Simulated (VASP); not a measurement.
# KCl (P6_3/mmc) in VASP: further runs

Aim: see how the results for KCl move with the level of theory and the settings. Levels: LDA, r2SCAN, PBE. Tasks: relaxation of cell and atoms, single point.

All numbers are computed with VASP 6.6.1; they aren't measurements. Logs are shortened: lines on timing, memory, paths and dates and some standing lists are left out, and cuts for length are marked.

**1. The cell of the first run**

It takes space group P6_3/mmc (No. 194, hexagonal). Conventional cell: a = 4.410 Å, b = 4.410 Å, c = 7.734 Å, α = 90.00°, β = 90.00°, γ = 120.00°. Within 4.2 Å of K (site symmetry -3m) lie 6 Cl at 3.20 Å and 2 K at 3.87 Å. Cl (site symmetry -6m2) has 6 K at 3.20 Å within 4.2 Å.

**2. Relaxation of cell and atoms, LDA**

INCAR reads:

```
SYSTEM = KCl
ALGO = Normal ; EDIFF = 1E-6
EDIFFG = -0.005 ; ENCUT = 600
GGA = CA ; IBRION = 2
ISIF = 3 ; ISMEAR = -1
LASPH = .TRUE. ; LCHARG = .FALSE.
LREAL = .FALSE. ; LWAVE = .FALSE.
NELM = 60 ; NSW = 80
PREC = Accurate ; SIGMA = 0.02
```

KPOINTS reads:

```
k-points
0
G
  6 6 4
  0 0 0
```

POSCAR reads:

```
KCl
1.0
    4.4100559585      0.0000000000      0.0000000000
   -2.2050279793      3.8192204922      0.0000000000
    0.0000000000      0.0000000000      7.7342034482
K Cl
2 2
Direct
    0.0000000000      0.0000000000      0.0000000000
    0.0000000000      0.0000000000      0.5000000000
    0.3333333333      0.6666666667      0.2500000000
    0.6666666667      0.3333333333      0.7500000000
```

Potentials or basis: VASP PAW LDA potentials, release 64 (K_sv, Cl).

Run with:

```sh
cat potpaw_LDA.64/K_sv/POTCAR potpaw_LDA.64/Cl/POTCAR > POTCAR
mpirun -np 1 vasp_std > vasp.out
```

OUTCAR:

```text
SYSTEM = KCl
   EDIFF = 1E-6
   EDIFFG = -0.005
   ENCUT = 600
   GGA = CA
   IBRION = 2
   ISIF = 3
   ISMEAR = -1
   LASPH = .TRUE.
   LREAL = .FALSE.
   NELM = 60
   NSW = 80
   PREC = Accurate

 ion  position               nearest neighbor table
   1  0.000  0.000  0.000-   3 3.20   4 3.20   4 3.20   3 3.20   4 3.20   3 3.20
   2  0.000  0.000  0.500-   3 3.20   4 3.20   4 3.20   3 3.20   4 3.20   3 3.20
   3  0.333  0.667  0.250-   1 3.20   2 3.20   1 3.20   2 3.20   1 3.20   2 3.20
   4  0.667  0.333  0.750-   1 3.20   2 3.20   1 3.20   2 3.20   1 3.20   2 3.20

  LATTYP: Found a hexagonal cell.
 ALAT       =     4.4100559585
 C/A-ratio  =     1.7537653764

  Lattice vectors:

 A1 = (   4.4100559585,   0.0000000000,   0.0000000000)
 A2 = (  -2.2050279793,   3.8192204922,   0.0000000000)
 A3 = (   0.0000000000,   0.0000000000,   7.7342034482)

Analysis of symmetry for initial positions (statically):
=====================================================================
 Subroutine PRICEL returns:
 Original cell was already a primitive cell.

 Routine SETGRP: Setting up the symmetry group for a
 hexagonal supercell.

 Subroutine GETGRP returns: Found 24 space group operations
 (whereof 12 operations were pure point group operations)
 out of a pool of 24 trial point group operations.

The static configuration has the point symmetry D_3d.
 The point group associated with its full space group is D_6h.

Analysis of symmetry for dynamics (positions and initial velocities):
=====================================================================
 Subroutine PRICEL returns:
 Original cell was already a primitive cell.

 Routine SETGRP: Setting up the symmetry group for a
 hexagonal supercell.

 Subroutine GETGRP returns: Found 24 space group operations
 (whereof 12 operations were pure point group operations)
 out of a pool of 24 trial point group operations.

The dynamic configuration has the point symmetry D_3d.
 The point group associated with its full space group is D_6h.

 Subroutine INISYM returns: Found 24 space group operations
 (whereof 12 operations are pure point group operations),
 and found     1 'primitive' translations

----------------------------------------------------------------------------------------

                                     Primitive cell

  volume of cell :     130.2670

  direct lattice vectors                    reciprocal lattice vectors
     4.410055959  0.000000000  0.000000000     0.226754492  0.130916767  0.000000000
    -2.205027979  3.819220492  0.000000000     0.000000000  0.261833534  0.000000000
     0.000000000  0.000000000  7.734203448     0.000000000  0.000000000  0.129295797

  length of vectors
     4.410055959  4.410055959  7.734203448     0.261833534  0.261833534  0.129295797

  position of ions in fractional coordinates (direct lattice)
     0.000000000  0.000000000  0.000000000
     0.000000000  0.000000000  0.500000000
     0.333333333  0.666666667  0.250000000
     0.666666667  0.333333333  0.750000000

  ion indices of the primitive-cell ions
   primitive index   ion index
                 1           1
                 2           2
                 3           3
                 4           4

----------------------------------------------------------------------------------------

 KPOINTS: k-points

Automatic generation of k-mesh.
 Grid dimensions read from file:
 generate k-points for:    6    6    4

 Generating k-lattice:

  Cartesian coordinates                     Fractional coordinates (reciprocal lattice)
     0.037792415  0.021819461  0.000000000     0.166666667  0.000000000  0.000000000
     0.000000000  0.043638922  0.000000000     0.000000000  0.166666667  0.000000000
     0.000000000  0.000000000  0.032323949     0.000000000  0.000000000  0.250000000

  Length of vectors
     0.043638922  0.043638922  0.032323949

  Shift w.r.t. Gamma in fractional coordinates (k-lattice)
     0.000000000  0.000000000  0.000000000

 Subroutine IBZKPT returns following result:
 ===========================================

 Found     21 irreducible k-points:

 Following reciprocal coordinates:
            Coordinates               Weight
  0.000000  0.000000  0.000000      1.000000
  0.166667  0.000000  0.000000      6.000000
  0.333333  0.000000  0.000000      6.000000
  0.500000 -0.000000  0.000000      3.000000
  0.166667  0.166667  0.000000      6.000000
  0.333333  0.166667  0.000000     12.000000
[... 13 lines left out ...]
  0.333333  0.166667  0.500000     12.000000
  0.333333  0.333333  0.500000      2.000000
   k-points           NKPTS =     21   k-points in BZ     NKDIM =     21   number of bands    NBANDS=     20
   number of dos      NEDOS =    301   number of ions     NIONS =      4
   total plane-waves  NPLWV =  82944
   dimension x,y,z NGX =    36 NGY =   36 NGZ =   64
   dimension x,y,z NGXF=    72 NGYF=   72 NGZF=  128
   ions per type =               2   2
   NGX,Y,Z   is equivalent  to a cutoff of  13.57, 13.57, 13.76 a.u.
   NGXF,Y,Z  is equivalent  to a cutoff of  27.14, 27.14, 27.51 a.u.
 SYSTEM =  KCl
   PREC   = accura    normal or accurate (medium, high low for compatibility)
   ISTART =      0    job   : 0-new  1-cont  2-samecut
   ICHARG =      2    charge: 1-file 2-atom 10-const
   ISPIN  =      1    spin polarized calculation?
   LNONCOLLINEAR =      F non collinear calculations
   LSORBIT =      F    spin-orbit coupling
   LASPH  =      T    aspherical Exc in radial PAW
   ENCUT  =  600.0 eV  44.10 Ry    6.64 a.u.   8.81  8.81 15.45*2*pi/ulx,y,z
   NELM   =     60;   NELMIN=  2; NELMDL= -5     # of ELM steps
   EDIFF  = 0.1E-05   stopping-criterion for ELM
   LREAL  =      F    real-space projection
   EDIFFG = -.5E-02   stopping-criterion for IOM
   NSW    =     80    number of steps for IOM
   IBRION =      2    ionic relax: 0-MD 1-quasi-New 2-CG
   NFREE  =      1    steps in history (QN), initial steepest desc. (CG)
   ISIF   =      3    stress and relaxation
   ISYM   =      2    0-nonsym 1-usesym 2-fastsym
   POTIM  = 0.5000    time-step for ionic-motion
   TEBEG  =    0.0;   TEEND  =   0.0 temperature during run
   PSTRESS=    0.0 pullay stress
   NELECT =      32.0000    total number of electrons
   NUPDOWN=      -1.0000    fix difference up-down
   EMIN   =  10.00;   EMAX   =-10.00  energy-range for DOS
   EFERMI =   0.00;   METHOD = LEGACY
   ISMEAR =    -1;   SIGMA  =   0.02  broadening in eV -4-tet -1-fermi 0-gaus
   EFERMI_NEDOS =   21; number of points for ismear=-14 and -15
   IALGO  =     38    algorithm
   IMIX   =      4    mixing-type and parameters
     AMIX     =   0.40;   BMIX     =  1.00
     AMIX_MAG =   1.60;   BMIX_MAG =  1.00
  volume/ion in A,a.u.               =      32.57       219.77
  Fermi-wavevector in a.u.,A,eV,Ry     =   1.025290  1.937517 14.302708  1.051219
  Thomas-Fermi vector in A             =   2.159122
   LORBIT       =      0    0 simple, 1 ext, 2 COOP (PROOUT), +10 PAW based schemes
   GGA     = CA    functional components
   LHFCALC =     F    Hartree Fock is set to
   AEXX    =    0.0000 exact exchange contribution
   IVDW    =     0    specifies the selected vdW correction
   LEPSILON=     F    determine dielectric tensor
   LRPA    =     F    only Hartree local field effects (RPA)
 conjugate gradient relaxation of ions
 non-spin polarized calculation
  energy-cutoff  :      600.00
  volume of cell :      130.27
 maximum number of plane-waves:      4381
 NGX is ok and might be reduce to    36

--------------------------------------- Ionic step        1  -------------------------------------------

 number of electron      32.0000001 magnetization

 Free energy of the ion-electron system (eV)
  ---------------------------------------------------
  ext. energy  EPLUGINS =         0.00000000
  ---------------------------------------------------
  free energy    TOTEN  =       -14.55432920 eV

  energy without entropy =      -14.55432920  energy(sigma->0) =      -14.55432920

------------------------ aborting loop because EDIFF is reached ----------------------------------------

  FORCE on cell =-STRESS in cart. coord.  units (eV):
  Direction    XX          YY          ZZ          XY          YZ          ZX
  --------------------------------------------------------------------------------------
  -------------------------------------------------------------------------------------
  Total       -1.8974850     -1.8974850     -2.0428320      0.0000000      0.0000000      0.0000000
  in kB      -23.3375090    -23.3375090    -25.1251588      0.0000000      0.0000000      0.0000000
  external PRESSURE =     -23.9333923 kB  Pullay stress =       0.0000000 kB

 VOLUME and BASIS-vectors are now :
 -----------------------------------------------------------------------------
  energy-cutoff  :      600.00
  volume of cell :      130.27
      direct lattice vectors                 reciprocal lattice vectors
     4.410055959  0.000000000  0.000000000     0.226754492  0.130916767  0.000000000
    -2.205027979  3.819220492  0.000000000     0.000000000  0.261833534  0.000000000
     0.000000000  0.000000000  7.734203448     0.000000000  0.000000000  0.129295797
[... 267 lines left out ...]
 POSITION                                       TOTAL-FORCE (eV/Angst)
 -----------------------------------------------------------------------------------
      0.00000      0.00000      0.00000        -0.000000      0.000000      0.000000
      0.00000     -0.00000      3.70640        -0.000000      0.000000      0.000000
     -0.00000      2.42363      1.85320         0.000000      0.000000      0.000000
      2.09892      1.21181      5.55960        -0.000000     -0.000000     -0.000000
 -----------------------------------------------------------------------------------
    total drift:                               -0.000000      0.000000     -0.000000

  FREE ENERGIE OF THE ION-ELECTRON SYSTEM (eV)
  ---------------------------------------------------
  free  energy   TOTEN  =       -14.7030191868 eV

  energy  without entropy=      -14.7030191868  energy(sigma->0) =      -14.70301919

--------------------------------------- Ionic step        9  -------------------------------------------

 number of electron      31.9999996 magnetization

 Free energy of the ion-electron system (eV)
  ---------------------------------------------------
  ext. energy  EPLUGINS =         0.00000000
  ---------------------------------------------------
  free energy    TOTEN  =       -14.70304328 eV

  energy without entropy =      -14.70304328  energy(sigma->0) =      -14.70304328

 E-fermi :  -1.1206     XC(G=0):  -8.5211

 val. band max:       -1.5705986138   @ k =   0.0000   0.0000   0.0000
 cond. band min:       3.4415132204   @ k =   0.0000   0.0000   0.0000
 fundamental gap:      5.0121118342
 Fermi energy:        -1.1206104624

 k-point     1 :       0.0000    0.0000    0.0000
  band No.  band energies     occupation
      1     -28.3756      2.00000
      2     -28.3407      2.00000
      3     -14.1214      2.00000
      4     -13.7859      2.00000
      5     -12.0754      2.00000
      6     -12.0754      2.00000
[... 12 lines left out ...]
     19       5.8772      0.00000
     20       6.8467      0.00000
[... 480 lines left out ...]
 POSITION                                       TOTAL-FORCE (eV/Angst)
 -----------------------------------------------------------------------------------
      0.00000      0.00000      0.00000         0.000000     -0.000000      0.000000
      0.00000     -0.00000      3.70390         0.000000     -0.000000      0.000000
     -0.00000      2.42213      1.85195         0.000000      0.000000     -0.000000
      2.09762      1.21106      5.55585        -0.000000     -0.000000      0.000000
 -----------------------------------------------------------------------------------
    total drift:                               -0.000000      0.000000     -0.000000

  FREE ENERGIE OF THE ION-ELECTRON SYSTEM (eV)
  ---------------------------------------------------
  free  energy   TOTEN  =       -14.7030432842 eV

  energy  without entropy=      -14.7030432842  energy(sigma->0) =      -14.70304328

 reached required accuracy - stopping structural energy minimisation
```

Run time: 8.3 min. Hardware: 1 thread of Intel Xeon 8259CL, shared host; peak memory 0.27 GiB.

Results:

| Property | Result |
| --- | --- |
| Free energy | -14.7030 eV |
| Relaxed volume | 28.23 Å³/atom |
| Relaxed cell | a = 4.195 Å, b = 4.195 Å, c = 7.408 Å, α = 90.00°, β = 90.00°, γ = 120.00° |
| Space group after relaxing (to 0.1 Å) | P6_3/mmc (No. 194) |
| Energy gained by relaxing | 37.2 meV/atom |
| Ionic steps | 9 |
| Pressure after relaxing | 0.0 GPa |
| Band gap on the k mesh | 5.01 eV |

The path:
```tsv
step	energy change (eV)	largest force (eV/Å)	pressure (GPa)	volume (Å³)
1	0.0000	0.0000	-2.39	130.27
2	-0.1089	0.0000	-1.42	121.31
3	-0.1475	0.0000	-0.20	114.03
4	-0.1481	0.0000	0.02	112.94
5	-0.1481	0.0000	-0.04	113.27
6	-0.1483	0.0000	-0.05	113.23
7	-0.1487	0.0000	-0.04	113.14
8	-0.1487	0.0000	-0.04	113.13
9	-0.1487	0.0000	0.00	112.91
```

Final structure:
```cif
data_structure
_symmetry_space_group_name_H-M 'P 1'
_symmetry_Int_Tables_number 1
_cell_length_a 4.1952
_cell_length_b 4.1952
_cell_length_c 7.4078
_cell_angle_alpha 90.000
_cell_angle_beta 90.000
_cell_angle_gamma 120.000
_cell_volume 112.91
loop_
_atom_site_label
_atom_site_type_symbol
_atom_site_fract_x
_atom_site_fract_y
_atom_site_fract_z
_atom_site_occupancy
K1 K 0.00000 0.00000 0.00000 1
K2 K 0.00000 0.00000 0.50000 1
Cl1 Cl 0.33333 0.66667 0.25000 1
Cl2 Cl 0.66667 0.33333 0.75000 1
```

A k mesh can miss the band edges.

(Part 1 of 2 ends here.)
